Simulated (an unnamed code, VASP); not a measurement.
Bi in VASP and in the unnamed code

```
CELL_PARAMETERS angstrom
2.30414 1.33030 3.84784
-2.30414 1.33030 3.84784
0.00000 -2.66059 3.84784
ATOMIC_POSITIONS crystal
Bi 0.23389 0.23389 0.23389
Bi 0.76611 0.76611 0.76611
```

Alike in both runs: task single point; functional PBE; k mesh 12 × 12 × 12; occupations gaussian, width 0.15 eV; no spin polarisation.

|  | VASP | unnamed code |
| --- | --- | --- |
| version | VASP 6.6.1 | unnamed code |
| potentials or method | VASP PAW PBE potentials, release 64 (Bi_d) | scalar-relativistic, plane waves, PAW |
| plane-wave cutoff (eV) | 520 | 420 |
| valence electrons in the cell | 30 | 30 |

|  | VASP | unnamed code | unnamed code less VASP |
| --- | --- | --- | --- |
| gap on the k mesh at the Fermi level (eV) | none | none | - |
| pressure (GPa) | 1.5 | 1.6 | +0.03 |
| traceless stress, the component that is largest in VASP (GPa) | 0.81 | 0.81 | +0.005 |
| rms of the force components (eV/Å) | 0.142 | 0.139 | -0.0036 |

Atom by atom the forces differ by 0.004 eV/Å (rms over components). A gap of «none» marks a metal or a gap that the smearing closes.

Neither program's run includes spin-orbit coupling.

Time and hardware:

|  | VASP | unnamed code |
| --- | --- | --- |
| wall time | not given | 11 s |
| run on | 1 core | 1 thread |
| processor | Intel Xeon 8259CL | Arm Neoverse V2 |
| launch command | `mpirun -np 1 vasp_std > vasp.out` | `dft run input.yaml --threads 1 --pin off --max-ram 2560MiB --backend cpu --events-out ev --progress --plain --runs-dir out` |

Each run was timed once on a host shared with other jobs, which can slow it. A time includes anything else that the run computed. The unnamed code was a development build. These times show the scale of the cost.
